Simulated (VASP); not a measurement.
ScRu3: single point with PBE

The system is ScRu3.

```xyz
4
Lattice="4.0960 0.0000 0.0000 0.0000 4.0960 0.0000 0.0000 0.0000 3.9384" Properties=species:S:1:pos:R:3 pbc="T T T"
Ru    2.0480    2.0480    0.0000
Ru    2.0480    0.0000    1.9692
Ru    0.0000    2.0480    1.9692
Sc    0.0000    0.0000    0.0000
```

| Property | Result |
| --- | --- |
| Program | VASP 6.6.1 |
| Task | single point |
| Functional | PBE |
| Potentials or basis | VASP PAW PBE potentials, release 64 (Ru_pv, Sc_sv) |
| Cutoff | 520 eV |
| k mesh | 6 × 6 × 6 |
| Occupations | fermi-dirac, width 0.05 eV |
| Spin | no spin polarisation |

```
Pressure               : -14.5 GPa
Band gap on the k mesh : zero (an odd number of electrons rules out a gap without spin polarisation)
```

Stress tensor (GPa, compression positive):
```
-15.55   0.00   0.00
  0.00 -15.55   0.00
  0.00   0.00 -12.55
```

Levels at points of the mesh, in eV from the Fermi level:
```
           k point  band 23  band 24  band 25  band 26  band 27  band 28  band 29  band 30  band 31  band 32
(0.00, 0.00, 0.00)    -0.77     0.41     0.73     1.57     1.81     2.04     2.04     3.35     3.35     4.02
(0.50, 0.00, 0.00)    -1.64    -0.92    -0.59    -0.17    -0.10    -0.10     0.86     2.04     2.56     2.58
(0.50, 0.50, 0.00)    -1.63    -1.37    -0.72    -0.68    -0.68    -0.06     0.04     0.10     2.95     2.95
(0.00, 0.00, 0.50)    -1.79    -0.55    -0.35    -0.27    -0.27     0.01     0.70     1.82     2.38     2.38
(0.50, 0.00, 0.50)    -1.74    -1.34    -0.61    -0.58    -0.56    -0.03     0.15     0.20     2.97     3.04
(0.50, 0.50, 0.50)    -0.98    -0.61    -0.26     1.04     1.42     1.42     1.45     1.55     1.55     1.70
```

Wall time 2.4 min on 1 thread of Intel(R) Xeon(R) Platinum 8375C CPU @ 2.90GHz (Ice Lake), with other jobs on the host, peak memory 0.21 GiB.

Caveat: the cell stands under tension.
